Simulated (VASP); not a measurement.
Runs of VASP 6.6.1 on PbS. The structure is that of space group Fm-3m (No. 225), or close to it. The cells are those of the table. 

```tsv
task	cell	gap on the mesh (eV)	pressure (GPa)
single point	a = 4.083 Å, angles 60.0°, 2 atoms	0.03	(a)
relaxation of cell and atoms	relaxed to 2 GPa from a = 4.194 Å, angles 60.0°, 2 atoms	0.38	1.9
single point	a = 4.156 Å, angles 60.0°, 2 atoms	0.26	(b)
single point	a = 4.199 Å, angles 60.0°, 2 atoms	0.38	1.9
relaxation of cell and atoms	relaxed to 8 GPa from a = 4.194 Å, angles 60.0°, 2 atoms	0.02	8.1
```

Alike in all rows: level PBE; potentials or basis VASP PAW PBE potentials, release 64 (Pb_d, S); no spin polarisation; k mesh 6 × 6 × 6; cutoff (eV) 500; smearing fermi-dirac 0.01 eV.

**Question.** Fill in the values left out.

**Answer.** (a) 7.9; (b) 3.9.

Caveats: spin-orbit coupling is left out, which moves the levels of the heavy elements; the cell stands under pressure (at least some runs); the cell is relaxed towards a set pressure, so the run minimises the enthalpy, not the energy (at least some runs).

A k mesh can miss the band edges, and the runs leave out spin-orbit coupling on Pb.

Wall time of the runs with 2 atoms in the input: PBE single point (3 runs), 14 to 18 s each; PBE cell relaxation (2 runs), 18 to 26 s each. They ran on one MPI rank of Intel Xeon 8259CL. Launch command: `mpirun -np 1 vasp_std > vasp.out`. Each time covers all that its run computed. The hosts were shared with other jobs.
